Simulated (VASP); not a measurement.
Wanted: the native input for a VASP 6.6.1 run.

```
Task                   : single point
Functional             : LDA
Potentials or basis    : VASP PAW LDA potentials, release 64 (Mo_sv, S)
Cutoff                 : 500 eV
k mesh                 : 8 × 8 × 8
Occupations            : gaussian, width 0.01 eV
Spin                   : no spin polarisation
Dipole correction      : no
Further INCAR settings : ALGO = Normal; EDIFF = 1e-06; NBANDS = 20
```

The structure of MoS2 lies in POSCAR:

```
MoS2
1.0
    1.5564828739      0.8986358062      5.8186392004
   -1.5564828739      0.8986358062      5.8186392004
    0.0000000000     -1.7972716124      5.8186392004
Mo S
1 2
Direct
    0.0000656381      0.0000656381      0.0000656381
    0.2445235414      0.2445235414      0.2445235414
    0.4224108205      0.4224108205      0.4224108205
```

One way to write it, as run:

INCAR

```
SYSTEM = MoS2
  PREC = Accurate
  ENCUT = 500
  EDIFF = 1E-6
  ISMEAR = 0
  SIGMA = 0.01
  LREAL = .False.
  LASPH = .True.
  NELM = 120
  ALGO = Normal
  ISIF = 2
  LWAVE = .False.
  LCHARG = .False.
  NBANDS = 20
  GGA_COMPAT = .False.
```

KPOINTS

```
Automatic mesh
0
Gamma
  8 8 8
  0 0 0
```

Potentials or basis: VASP PAW LDA potentials, release 64 (Mo_sv, S).

Command:

```bash
$ cat potpaw_LDA.64/Mo_sv/POTCAR potpaw_LDA.64/S/POTCAR > POTCAR
$ mpirun -np 1 vasp_std > vasp.out
```

It gave:

| Property | Result |
| --- | --- |
| Pressure | 2.1 GPa |
| Largest force | 0.014 eV/Å |
| Band gap on the k mesh | 0.67 eV (least direct gap 2.01 eV) |

It took 110 s on 1 thread of Intel Xeon 8481C, with other jobs on the host, peak memory 0.28 GiB.
